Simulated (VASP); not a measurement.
# Al in VASP: single point with PBE

Aim: the single point of Al with PBE.

Everything below comes from runs of VASP 6.6.1. Logs are shortened: lines on timing, memory, paths and dates and some standing lists are left out, and cuts for length are marked.

## 1. The cell of the first run

The cell holds a slab with vacuum, 4 atoms: a = 3.003 Å, b = 3.003 Å, c = 28.727 Å, α = 90.00°, β = 90.00°, γ = 120.00°.

## 2. Single point, PBE

INCAR

```
SYSTEM = Al
PREC     = Accurate       ! precision mode
ENCUT    = 400            ! plane-wave cutoff, eV
EDIFF    = 1E-6           ! SCF threshold, eV
ISMEAR   = 1              ! smearing method
SIGMA    = 0.1            ! smearing width, eV
LREAL    = .FALSE.        ! projectors in reciprocal space
LASPH    = .TRUE.         ! aspherical terms in the spheres
NELM     = 120            ! most SCF steps
ALGO     = Normal         ! electronic algorithm
ISIF     = 2              ! what is computed and relaxed
LWAVE    = .FALSE.        ! write WAVECAR
LCHARG   = .FALSE.        ! write CHGCAR
LDIPOL   = .TRUE.       
IDIPOL   = 3            
DIPOL    = 0.5 0.5 0.664
GGA      = PE             ! functional
NBANDS   = 14             ! bands
GGA_COMPAT= .FALSE.      
NELMDL   = -8
```

KPOINTS

```
Automatic mesh
0
G
  15 15 1
  0 0 0
```

POSCAR

```
Al
1.0
    3.0028735933      0.0000000291      0.0000000000
   -1.5014368219      2.6005648016      0.0000000000
    0.0000000000      0.0000000000     28.7269675229
Al
4
Direct
    0.0000000000      0.0000000000      0.5470966364
    0.6666666667      0.3333333333      0.6255574529
    0.3333333333      0.6666666667      0.7032523062
    0.0000000000      0.0000000000      0.7816166241
```

Potentials or basis: VASP PAW PBE potentials, release 64 (Al).

Run with:

```bash
cat potpaw_PBE.64/Al/POTCAR > POTCAR
mpirun -np 1 vasp_std > vasp.out
```

OUTCAR:

```text
SYSTEM = Al
   PREC = Accurate
   ENCUT = 400
   EDIFF = 1E-6
   ISMEAR = 1
   LREAL = .FALSE.
   LASPH = .TRUE.
   NELM = 120
   ISIF = 2
   GGA = PE
   NELMDL = -8

 ion  position               nearest neighbor table
   1  0.000  0.000  0.547-   2 2.84   2 2.84   2 2.84
   2  0.667  0.333  0.626-   3 2.83   3 2.83   3 2.83   1 2.84   1 2.84   1 2.84
   3  0.333  0.667  0.703-   2 2.83   2 2.83   2 2.83   4 2.84   4 2.84   4 2.84
   4  0.000  0.000  0.782-   3 2.84   3 2.84   3 2.84

  LATTYP: Found a hexagonal cell.
 ALAT       =     3.0028735933
 C/A-ratio  =     9.5664924381

  Lattice vectors:

 A1 = (   3.0028735933,   0.0000000291,   0.0000000000)
 A2 = (  -1.5014368219,   2.6005648016,   0.0000000000)
 A3 = (   0.0000000000,   0.0000000000,  28.7269675229)

Analysis of symmetry for initial positions (statically):
=====================================================================
 Subroutine PRICEL returns:
 Original cell was already a primitive cell.

 Routine SETGRP: Setting up the symmetry group for a
 hexagonal supercell.

 Subroutine GETGRP returns: Found  6 space group operations
 (whereof  6 operations were pure point group operations)
 out of a pool of 24 trial point group operations.

The static configuration has the point symmetry C_3v.

Analysis of symmetry for dynamics (positions and initial velocities):
=====================================================================
 Subroutine PRICEL returns:
 Original cell was already a primitive cell.

 Routine SETGRP: Setting up the symmetry group for a
 hexagonal supercell.

 Subroutine GETGRP returns: Found  6 space group operations
 (whereof  6 operations were pure point group operations)
 out of a pool of 24 trial point group operations.

The dynamic configuration has the point symmetry C_3v.

 Subroutine INISYM returns: Found  6 space group operations
 (whereof  6 operations are pure point group operations),
 and found     1 'primitive' translations

----------------------------------------------------------------------------------------

                                     Primitive cell

  volume of cell :     224.3337

  direct lattice vectors                    reciprocal lattice vectors
     3.002873593  0.000000029  0.000000000     0.333014349  0.192265928  0.000000000
    -1.501436822  2.600564802  0.000000000    -0.000000004  0.384531850  0.000000000
     0.000000000  0.000000000 28.726967523     0.000000000  0.000000000  0.034810496

  length of vectors
     3.002873593  3.002873593 28.726967523     0.384531850  0.384531850  0.034810496

  position of ions in fractional coordinates (direct lattice)
     0.000000000  0.000000000  0.547096636
     0.666666667  0.333333333  0.625557453
     0.333333333  0.666666667  0.703252306
     0.000000000  0.000000000  0.781616624

  ion indices of the primitive-cell ions
   primitive index   ion index
                 1           1
                 2           2
                 3           3
                 4           4

----------------------------------------------------------------------------------------

 KPOINTS: Automatic mesh

Automatic generation of k-mesh.
 Grid dimensions read from file:
 generate k-points for:   15   15    1

 Generating k-lattice:

  Cartesian coordinates                     Fractional coordinates (reciprocal lattice)
     0.022200957  0.012817729  0.000000000     0.066666667  0.000000000  0.000000000
    -0.000000000  0.025635457  0.000000000     0.000000000  0.066666667  0.000000000
     0.000000000  0.000000000  0.034810496     0.000000000  0.000000000  1.000000000

  Length of vectors
     0.025635457  0.025635457  0.034810496

  Shift w.r.t. Gamma in fractional coordinates (k-lattice)
     0.000000000  0.000000000  0.000000000

 Subroutine IBZKPT returns following result:
 ===========================================

 Found     27 irreducible k-points:

 Following reciprocal coordinates:
            Coordinates               Weight
  0.000000  0.000000  0.000000      1.000000
  0.066667 -0.000000  0.000000      6.000000
  0.133333  0.000000  0.000000      6.000000
  0.200000  0.000000  0.000000      6.000000
  0.266667  0.000000  0.000000      6.000000
  0.333333 -0.000000  0.000000      6.000000
[... 16 lines left out ...]
  0.333333  0.200000  0.000000     12.000000
  0.400000  0.200000  0.000000      6.000000
 [... further k-points ...]
   k-points           NKPTS =     27   k-points in BZ     NKDIM =     27   number of bands    NBANDS=     14
   number of dos      NEDOS =    301   number of ions     NIONS =      4
   total plane-waves  NPLWV =  76800
   dimension x,y,z NGX =    20 NGY =   20 NGZ =  192
   dimension x,y,z NGXF=    40 NGYF=   40 NGZF=  384
   ions per type =               4
   NGX,Y,Z   is equivalent  to a cutoff of  11.07, 11.07, 11.11 a.u.
   NGXF,Y,Z  is equivalent  to a cutoff of  22.14, 22.14, 22.22 a.u.
 SYSTEM =  Al
   PREC   = accura    normal or accurate (medium, high low for compatibility)
   ISTART =      0    job   : 0-new  1-cont  2-samecut
   ICHARG =      2    charge: 1-file 2-atom 10-const
   ISPIN  =      1    spin polarized calculation?
   LNONCOLLINEAR =      F non collinear calculations
   LSORBIT =      F    spin-orbit coupling
   LASPH  =      T    aspherical Exc in radial PAW
   ENCUT  =  400.0 eV  29.40 Ry    5.42 a.u.   4.90  4.90 46.85*2*pi/ulx,y,z
   NELM   =    120;   NELMIN=  2; NELMDL= -8     # of ELM steps
   EDIFF  = 0.1E-05   stopping-criterion for ELM
   LREAL  =      F    real-space projection
   EDIFFG = 0.1E-04   stopping-criterion for IOM
   NSW    =      0    number of steps for IOM
   IBRION =     -1    ionic relax: 0-MD 1-quasi-New 2-CG
   NFREE  =      0    steps in history (QN), initial steepest desc. (CG)
   ISIF   =      2    stress and relaxation
   ISYM   =      2    0-nonsym 1-usesym 2-fastsym
   POTIM  = 0.5000    time-step for ionic-motion
   TEBEG  =    0.0;   TEEND  =   0.0 temperature during run
   PSTRESS=    0.0 pullay stress
   NELECT =      12.0000    total number of electrons
   NUPDOWN=      -1.0000    fix difference up-down
   EMIN   =  10.00;   EMAX   =-10.00  energy-range for DOS
   EFERMI =   0.00;   METHOD = LEGACY
   ISMEAR =     1;   SIGMA  =   0.10  broadening in eV -4-tet -1-fermi 0-gaus
   EFERMI_NEDOS =   21; number of points for ismear=-14 and -15
   IALGO  =     38    algorithm
   IMIX   =      4    mixing-type and parameters
     AMIX     =   0.40;   BMIX     =  1.00
     AMIX_MAG =   1.60;   BMIX_MAG =  1.00
  volume/ion in A,a.u.               =      56.08       378.47
  Fermi-wavevector in a.u.,A,eV,Ry     =   0.616837  1.165653  5.176852  0.380488
  Thomas-Fermi vector in A             =   1.674708
   LORBIT       =      0    0 simple, 1 ext, 2 COOP (PROOUT), +10 PAW based schemes
   GGA     = PE    functional components
   LHFCALC =     F    Hartree Fock is set to
   AEXX    =    0.0000 exact exchange contribution
   IVDW    =     0    specifies the selected vdW correction
   LEPSILON=     F    determine dielectric tensor
   LRPA    =     F    only Hartree local field effects (RPA)
 non-spin polarized calculation
 Methfessel and Paxton  Order N= 1 SIGMA  =   0.10
  energy-cutoff  :      400.00
  volume of cell :      224.33
 maximum number of plane-waves:      4149
 NGX is ok and might be reduce to    20

 dipolmoment           0.000000      0.000000     -0.000089 electrons x Angstroem

 number of electron      12.0000000 magnetization

 dipolmoment           0.000000      0.000000      0.000056 electrons x Angstroem

 Free energy of the ion-electron system (eV)
  ---------------------------------------------------
  ext. energy  EPLUGINS =         0.00000000
  ---------------------------------------------------
  free energy    TOTEN  =       -14.01484497 eV

  energy without entropy =      -14.01527611  energy(sigma->0) =      -14.01498869

 E-fermi :  -0.4838     XC(G=0):  -3.7741

 val. band max:       -0.4927412301   @ k =   0.3333   0.2000   0.0000
 cond. band min:      -0.4038751684   @ k =   0.3333   0.3333   0.0000
 fundamental gap:      0.0888660617
 Fermi energy:        -0.4837537187

 k-point     1 :       0.0000    0.0000    0.0000
  band No.  band energies     occupation
      1     -10.7836      2.00000
      2      -9.6317      2.00000
      3      -7.8958      2.00000
      4      -5.4768      2.00000
      5      -3.1493      2.00000
      6      -0.0914     -0.00000
      7       2.2728      0.00000
      8       3.3642      0.00000
      9       3.5988      0.00000
     10       4.3478      0.00000
     11       4.4295      0.00000
     12       5.8361      0.00000
     13       5.9385      0.00000
     14       7.8459      0.00000

 k-point     2 :       0.0667   -0.0000    0.0000
  band No.  band energies     occupation
      1     -10.6866      2.00000
      2      -9.5352      2.00000
      3      -7.8001      2.00000
      4      -5.3811      2.00000
      5      -3.0586      2.00000
      6      -0.0009     -0.00000
      7       2.3637      0.00000
      8       3.4599      0.00000
      9       3.6965      0.00000
     10       4.4400      0.00000
     11       4.5252      0.00000
     12       5.9229      0.00000
     13       6.0221      0.00000
     14       7.1364      0.00000
[... 343 lines left out ...]
      1      -6.1031      2.00000
      2      -4.9852      2.00000
      3      -3.3809      2.00000
      4      -3.2558      2.00000
      5      -2.1811      2.00000
      6      -0.9465      2.00000
      7      -0.5243      1.62811
      8      -0.4927      1.15144
      9       0.6255     -0.00000
     10       1.3659     -0.00000
     11       1.9254      0.00000
     12       2.3918      0.00000
     13       4.0826      0.00000
     14       4.3452      0.00000

 k-point    24 :       0.4000    0.2000    0.0000
  band No.  band energies     occupation
      1      -4.8003      2.00000
      2      -4.7908      2.00000
      3      -3.7589      2.00000
      4      -3.6273      2.00000
      5      -2.1691      2.00000
      6      -1.7583      2.00000
      7      -0.6907      2.01271
      8       0.0523     -0.00000
      9       0.6923     -0.00000
     10       0.7279     -0.00000
     11       2.0856      0.00000
     12       2.5321      0.00000
     13       2.9583      0.00000
     14       4.4689      0.00000

 [... further k-points ...]

------------------------ aborting loop because EDIFF is reached ----------------------------------------

 vacuum level on the upper side and lower side of the slab       (xc-potential included)        -0.170        -0.170

  FORCE on cell =-STRESS in cart. coord.  units (eV):
  Direction    XX          YY          ZZ          XY          YZ          ZX
  --------------------------------------------------------------------------------------
  -------------------------------------------------------------------------------------
  Total       -3.3239536     -3.3239536      0.0245774      0.0000000      0.0000000     -0.0000000
  in kB      -23.7394702    -23.7394702      0.1755305      0.0000000      0.0000000     -0.0000000
  external PRESSURE =     -15.7678033 kB  Pullay stress =       0.0000000 kB

 VOLUME and BASIS-vectors are now :
 -----------------------------------------------------------------------------
  energy-cutoff  :      400.00
  volume of cell :      224.33
      direct lattice vectors                 reciprocal lattice vectors
     3.002873593  0.000000029  0.000000000     0.333014349  0.192265928  0.000000000
    -1.501436822  2.600564802  0.000000000    -0.000000004  0.384531850  0.000000000
     0.000000000  0.000000000 28.726967523     0.000000000  0.000000000  0.034810496

 POSITION                                       TOTAL-FORCE (eV/Angst)
 -----------------------------------------------------------------------------------
      0.00000      0.00000     15.71643         0.000000      0.000000     -0.002349
      1.50144      0.86685     17.97037        -0.000000      0.000000      0.001044
     -0.00000      1.73371     20.20231        -0.000000      0.000000     -0.009304
      0.00000      0.00000     22.45348         0.000000     -0.000000      0.010608
 -----------------------------------------------------------------------------------
    total drift:                               -0.000000      0.000000     -0.000018

  FREE ENERGIE OF THE ION-ELECTRON SYSTEM (eV)
  ---------------------------------------------------
  free  energy   TOTEN  =       -14.0148449736 eV

  energy  without entropy=      -14.0152761124  energy(sigma->0) =      -14.01498869

 vacuum level on the upper side and lower side of the slab         3.441         3.439
```

Run time: 2.5 min. Hardware: 1 thread of Intel Xeon 8481C, shared host; peak memory 0.27 GiB.

Results:

```
Free energy            : -14.0148 eV
Largest force          : 0.011 eV/Å
Band gap on the k mesh : zero (bands 6 and 7 overlap by 2.08 eV)
```

Forces in eV/Å, atoms in the order of the input:
```
Al   0.000  0.000 -0.002
Al   0.000  0.000  0.001
Al   0.000  0.000 -0.009
Al   0.000  0.000  0.011
```

The gap in the log of VASP goes by the Fermi energy; the results here count the filled bands.